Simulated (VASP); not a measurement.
# AlAs in VASP: a series of runs

AlAs is run at these levels: PBE+D3(BJ); tasks: single point.

Everything below comes from runs of VASP 6.6.1. Logs are shortened: lines on timing, memory, paths and dates and some standing lists are left out, and cuts for length are marked.

**1. The cell of the first run**

The cell holds a slab with vacuum, 4 atoms: a = 4.038 Å, b = 4.038 Å, c = 18.417 Å, α = 90.00°, β = 90.00°, γ = 120.00°.

**2. Single point, PBE+D3(BJ) (layers slid over each other)**

INCAR reads:

```
ALGO = Normal ; DIPOL = 0.5 0.5 0.380
EDIFF = 1E-6 ; ENCUT = 400
GGA = PE ; GGA_COMPAT = False
IDIPOL = 3 ; ISIF = 2
ISMEAR = 0 ; IVDW = 12
LASPH = True ; LCHARG = True
LDIPOL = True ; LELF = True
LREAL = False ; LVACPOTAV = True
LVHAR = True ; LWAVE = False
NBANDS = 16 ; NELM = 120
NELMDL = -8 ; PREC = Accurate
SIGMA = 0.05
```

KPOINTS reads:

```
k-points
0
Gamma
  9 9 1
```

POSCAR reads:

```
AlAs
1.0
    4.0381638196      0.0000000000      0.0000000000
   -2.0190819098      3.4971524524      0.0000000000
    0.0000000000      0.0000000000     18.4172774201
Al As
2 2
Direct
    0.3333333333      0.6666666667      0.2692384220
    1.5555555556     -0.5555555556      0.5151292020
    0.6666666667      0.3333333333      0.2443357885
    1.2222222222     -0.2222222222      0.4902265685
```

Potentials or basis: VASP PAW PBE potentials, release 64 (Al, As).

Command:

```bash
$ cat potpaw_PBE.64/Al/POTCAR potpaw_PBE.64/As/POTCAR > POTCAR
$ mpirun -np 1 vasp_std > vasp.out
```

OUTCAR:

```text
EDIFF = 1E-6
   ENCUT = 400
   GGA = PE
   ISIF = 2
   ISMEAR = 0
   IVDW = 12
   LASPH = True
   LREAL = False
   NELM = 120
   NELMDL = -8
   PREC = Accurate
 IVDW          = 12

 ion  position               nearest neighbor table
   1  0.333  0.667  0.269-   3 2.38   3 2.38   3 2.38
   2  0.556  0.444  0.515-   4 2.38   4 2.38   4 2.38
   3  0.667  0.333  0.244-   1 2.38   1 2.38   1 2.38
   4  0.222  0.778  0.490-   2 2.38   2 2.38   2 2.38

  LATTYP: Found a hexagonal cell.
 ALAT       =     4.0381638196
 C/A-ratio  =     4.5608049210

  Lattice vectors:

 A1 = (   4.0381638196,   0.0000000000,   0.0000000000)
 A2 = (  -2.0190819098,   3.4971524524,   0.0000000000)
 A3 = (   0.0000000000,   0.0000000000,  18.4172774201)

Analysis of symmetry for initial positions (statically):
=====================================================================
 Subroutine PRICEL returns:
 Original cell was already a primitive cell.

 Routine SETGRP: Setting up the symmetry group for a
 hexagonal supercell.

 Subroutine GETGRP returns: Found  2 space group operations
 (whereof  2 operations were pure point group operations)
 out of a pool of 24 trial point group operations.

The static configuration has the point symmetry C_1h.

Analysis of symmetry for dynamics (positions and initial velocities):
=====================================================================
 Subroutine PRICEL returns:
 Original cell was already a primitive cell.

 Routine SETGRP: Setting up the symmetry group for a
 hexagonal supercell.

 Subroutine GETGRP returns: Found  2 space group operations
 (whereof  2 operations were pure point group operations)
 out of a pool of 24 trial point group operations.

The dynamic configuration has the point symmetry C_1h.

 Subroutine INISYM returns: Found  2 space group operations
 (whereof  2 operations are pure point group operations),
 and found     1 'primitive' translations

----------------------------------------------------------------------------------------

                                     Primitive cell

  volume of cell :     260.0902

  direct lattice vectors                    reciprocal lattice vectors
     4.038163820  0.000000000  0.000000000     0.247637304  0.142973464  0.000000000
    -2.019081910  3.497152452  0.000000000     0.000000000  0.285946928  0.000000000
     0.000000000  0.000000000 18.417277420     0.000000000  0.000000000  0.054296842

  length of vectors
     4.038163820  4.038163820 18.417277420     0.285946928  0.285946928  0.054296842

[... 89 lines left out ...]
   ISIF   =      2    stress and relaxation
   ISYM   =      2    0-nonsym 1-usesym 2-fastsym
   POTIM  = 0.5000    time-step for ionic-motion
   TEBEG  =    0.0;   TEEND  =   0.0 temperature during run
   PSTRESS=    0.0 pullay stress
   NELECT =      16.0000    total number of electrons
   NUPDOWN=      -1.0000    fix difference up-down
   EMIN   =  10.00;   EMAX   =-10.00  energy-range for DOS
   EFERMI =   0.00;   METHOD = LEGACY
   ISMEAR =     0;   SIGMA  =   0.05  broadening in eV -4-tet -1-fermi 0-gaus
   EFERMI_NEDOS =   21; number of points for ismear=-14 and -15
   IALGO  =     38    algorithm
   IMIX   =      4    mixing-type and parameters
     AMIX     =   0.40;   BMIX     =  1.00
     AMIX_MAG =   1.60;   BMIX_MAG =  1.00
  volume/ion in A,a.u.               =      65.02       438.79
  Fermi-wavevector in a.u.,A,eV,Ry     =   0.646259  1.221253  5.682489  0.417651
  Thomas-Fermi vector in A             =   1.714184
   LORBIT       =      0    0 simple, 1 ext, 2 COOP (PROOUT), +10 PAW based schemes
   GGA     = PE    functional components
   LHFCALC =     F    Hartree Fock is set to
   AEXX    =    0.0000 exact exchange contribution
   IVDW    =    12    specifies the selected vdW correction
   LEPSILON=     F    determine dielectric tensor
   LRPA    =     F    only Hartree local field effects (RPA)
 non-spin polarized calculation
 Gauss-broadening in eV      SIGMA  =   0.05
  energy-cutoff  :      400.00
  volume of cell :      260.09
 maximum number of plane-waves:      4789
   NGX = 13   NGY = 13   NGZ = 61

 number of electron      15.9999999 magnetization

 dipolmoment           0.000000      0.000000     -0.137739 electrons x Angstroem

 Free energy of the ion-electron system (eV)
  ---------------------------------------------------
  ext. energy  EPLUGINS =         0.00000000
  ---------------------------------------------------
  free energy    TOTEN  =       -16.79837617 eV

  energy without entropy =      -16.79837617  energy(sigma->0) =      -16.79837617

 E-fermi :  -1.3831     XC(G=0):  -4.1384

 val. band max:       -1.6280181598   @ k =   0.3333   0.3333   0.0000
 cond. band min:      -0.7119641623   @ k =   0.0000   0.0000   0.0000
 fundamental gap:      0.9160539975
 Fermi energy:        -1.3830765915

 k-point     1 :       0.0000    0.0000    0.0000
  band No.  band energies     occupation
      1     -13.4203      2.00000
      2     -12.4726      2.00000
      3      -4.7605      2.00000
      4      -3.5443      2.00000
      5      -3.0738      2.00000
      6      -3.0685      2.00000
[... 433 lines left out ...]
      3      -7.4382      2.00000
      4      -6.4971      2.00000
      5      -5.3687      2.00000
      6      -4.4308      2.00000
[... 8 lines left out ...]
     15       4.3555      0.00000
     16       4.7462      0.00000

 [... further k-points ...]

------------------------ aborting loop because EDIFF is reached ----------------------------------------

 Edisp (eV)   -0.67655

 E8    (eV) :    -0.3022

  FORCE on cell =-STRESS in cart. coord.  units (eV):
  Direction    XX          YY          ZZ          XY          YZ          ZX
  --------------------------------------------------------------------------------------
  -------------------------------------------------------------------------------------
  Total       0.04814     0.12420    -0.73089     0.06588    -0.05266     0.09121
  in kB       0.29652     0.76511    -4.50237     0.40581    -0.32440     0.56188
  external pressure =       -1.15 kB  Pullay stress =        0.00 kB

 VOLUME and BASIS-vectors are now :
 -----------------------------------------------------------------------------
  energy-cutoff  :      400.00
  volume of cell :      260.09
      direct lattice vectors                 reciprocal lattice vectors
     4.038163820  0.000000000  0.000000000     0.247637304  0.142973464  0.000000000
    -2.019081910  3.497152452  0.000000000     0.000000000  0.285946928  0.000000000
     0.000000000  0.000000000 18.417277420     0.000000000  0.000000000  0.054296842

 POSITION                                       TOTAL-FORCE (eV/Angst)
 -----------------------------------------------------------------------------------
     -0.00000      2.33143      4.95864        -0.016511      0.009533      0.138234
      1.34605      1.55429      9.48728         0.007472     -0.004314     -0.062328
      2.01908      1.16572      4.50000        -0.004466      0.002578      0.026842
     -0.67303      2.72001      9.02864         0.013504     -0.007797     -0.102748
 -----------------------------------------------------------------------------------
    total drift:                                0.000033     -0.000019      0.000017

  FREE ENERGIE OF THE ION-ELECTRON SYSTEM (eV)
  ---------------------------------------------------
  free  energy   TOTEN  =       -17.4749265316 eV

  energy  without entropy=      -17.4749265316  energy(sigma->0) =      -17.47492653

 vacuum level on the upper side and lower side of the slab         2.247         4.011
```

OSZICAR:

```text
N       E                     dE             d eps       ncg     rms          rms(c)
DAV:   1     0.620936889422E+02    0.62094E+02   -0.41531E+03   800   0.567E+02
DAV:   2    -0.104318209803E+02   -0.72526E+02   -0.66083E+02  1152   0.110E+02
DAV:   3    -0.174921653327E+02   -0.70603E+01   -0.69759E+01  1120   0.374E+01
[... 15 lines left out ...]
DAV:  19    -0.167982227590E+02   -0.66439E-04   -0.23410E-06  1128   0.672E-03    0.330E-03
DAV:  20    -0.167983394484E+02   -0.11669E-03   -0.74882E-06  1008   0.906E-03    0.195E-03
DAV:  21    -0.167983563691E+02   -0.16921E-04   -0.91029E-07   872   0.304E-03    0.114E-03
DAV:  22    -0.167983754340E+02   -0.19065E-04   -0.11135E-06   984   0.332E-03    0.722E-04
DAV:  23    -0.167983761722E+02   -0.73817E-06   -0.43181E-08   816   0.774E-04
   1 F= -.17474927E+02 E0= -.17474927E+02  d E =-.263331E-13
```

stdout:

```text
POSCAR found type information on POSCAR AlAs
 POSCAR found :  2 types and       4 ions
 scaLAPACK will be used
 LDA part: xc-table for (Slater+PW92), standard interpolation
 POSCAR, INCAR and KPOINTS ok, starting setup
 FFT: planning ... GRIDC
 FFT: planning ... GRID_SOFT
 FFT: planning ... GRID
 WAVECAR not read
 entering main loop
 -----------------------------------------------------------------------------
|                                                                             |
|           W    W    AA    RRRRR   N    N  II  N    N   GGGG   !!!           |
|           W    W   A  A   R    R  NN   N  II  NN   N  G    G  !!!           |
|           W    W  A    A  R    R  N N  N  II  N N  N  G       !!!           |
|           W WW W  AAAAAA  RRRRR   N  N N  II  N  N N  G  GGG   !            |
|           WW  WW  A    A  R   R   N   NN  II  N   NN  G    G                |
|           W    W  A    A  R    R  N    N  II  N    N   GGGG   !!!           |
|                                                                             |
|     Did not find any points to average over, which means that no vacuum     |
|     field-free region was found. Please increase the size of  your cell     |
|     in the dimension of the dipole correction to obtain accurate            |
|     workfunction values.                                                    |
|                                                                             |
 -----------------------------------------------------------------------------
```

Run time: 2.1 min. Hardware: 1 thread of Intel Xeon 8481C, shared host; peak memory 0.32 GiB.

What came out:

```
Free energy                : -17.4749 eV
Largest force              : 0.140 eV/Å
Band gap on the k mesh     : 0.92 eV (least direct gap 1.23 eV)
Dispersion energy per atom : -0.169 eV
```

Forces on the atoms (eV/Å):
```
Al  -0.017  0.010  0.138
Al   0.007 -0.004 -0.062
As  -0.004  0.003  0.027
As   0.014 -0.008 -0.103
```

Levels at points of the mesh, in eV from the valence-band top:
| k point | band 4 | band 5 | band 6 | band 7 | band 8 | band 9 | band 10 | band 11 | band 12 | band 13 |
| --- | --- | --- | --- | --- | --- | --- | --- | --- | --- | --- |
| (0.00, 0.00, 0.00) | -1.92 | -1.45 | -1.44 | -0.50 | -0.50 | 0.92 | 1.89 | 2.85 | 3.86 | 3.87 |

Caveat: the cell differs from its parent crystal (layers slid over each other).

[end of part 1 of 2]
